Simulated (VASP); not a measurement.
Input of a VASP 6.6.1 run:

Contents of INCAR:

```
SYSTEM = CO
PREC = Accurate
ENCUT = 520
EDIFF = 1E-6
ISMEAR = 0
SIGMA = 0.01
LREAL = .False.
LASPH = .True.
NELM = 120
ALGO = Normal
ISIF = 2
LWAVE = .False.
LCHARG = .False.
GGA = PE
IVDW = 12
NBANDS = 12
GGA_COMPAT = .False.
NELMDL = -8
```

File KPOINTS:

```
Automatic mesh
0
Gamma
  1 1 1
  0 0 0
```

POSCAR

```
CO
1.0
   12.0000000000      0.0000000000      0.0000000000
    0.0000000000     12.5000000000      0.0000000000
    0.0000000000      0.0000000000     14.0000000000
C O
1 1
Direct
    0.5000000000      0.4960000000      0.4287420731
    0.5000000000      0.4960000000      0.5098293555
```

Potentials or basis: VASP PAW PBE potentials, release 64 (C, O).

Command:

```sh
$ cat potpaw_PBE.64/C/POTCAR potpaw_PBE.64/O/POTCAR > POTCAR
$ mpirun -np 1 vasp_gam > vasp.out
```

What does it give for the dispersion energy per atom?

-0.006 eV.

Predict the largest force.

0.939 eV/Å.

Forces in eV/Å, atoms in the order of the input:
```
C    0.000  0.000 -0.939
O    0.000  0.000  0.939
```

Cost: the PBE+D3(BJ) single point behind this (2 atoms in its input) took 2.7 min of wall time on one MPI rank of Intel Xeon 8481C. The host was shared with other jobs.
